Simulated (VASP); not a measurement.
Set up this calculation in VASP 6.6.1, as the native input.

```
Task                   : single point
Functional             : LDA
Potentials or basis    : VASP PAW LDA potentials, release 64 (Mn_pv)
Cutoff                 : 520 eV
k mesh                 : 11 × 11 × 15
Occupations            : fermi-dirac, width 0.1 eV
Spin                   : no spin polarisation
Dipole correction      : no
Further INCAR settings : ALGO = Normal; EDIFF = 1e-07; NBANDS = 26
```

The structure of Mn lies in POSCAR:

```
Mn
1.0
    3.8183517261      0.0000000000      0.0000000000
   -1.9091758630      3.3067895954      0.0000000000
    0.0000000000      0.0000000000      2.4024539521
Mn
3
Direct
    1.0000000000      1.0000000000      0.0000000000
    0.3333333333      0.6666666667      0.5000000000
    0.6666666667      0.3333333333      0.5000000000
```

This isn't the form of Mn at room conditions, which is a 58-atom cubic cell.

These files were run (other wordings do the same):

INCAR

```
PREC = Accurate
ENCUT = 520
EDIFF = 1E-7
ISMEAR = -1
SIGMA = 0.1
LREAL = F
LASPH = T
NELM = 80
ALGO = Normal
ISIF = 2
LWAVE = F
LCHARG = F
NBANDS = 26
```

KPOINTS

```
Automatic mesh
0
Gamma
  11 11 15
```

Potentials or basis: VASP PAW LDA potentials, release 64 (Mn_pv).

Command:

```console
$ cat potpaw_LDA.64/Mn_pv/POTCAR > POTCAR
$ mpirun -np 1 vasp_std > vasp.out
```

Results of the run:

```
Pressure               : 0.6 GPa
Band gap on the k mesh : zero (an odd number of electrons rules out a gap without spin polarisation)
```

Caveat: the run has no spin polarisation.

It took 37 s on 1 thread of Intel(R) Xeon(R) 6975P-C (Granite Rapids), on a shared host, peak memory 0.18 GiB.
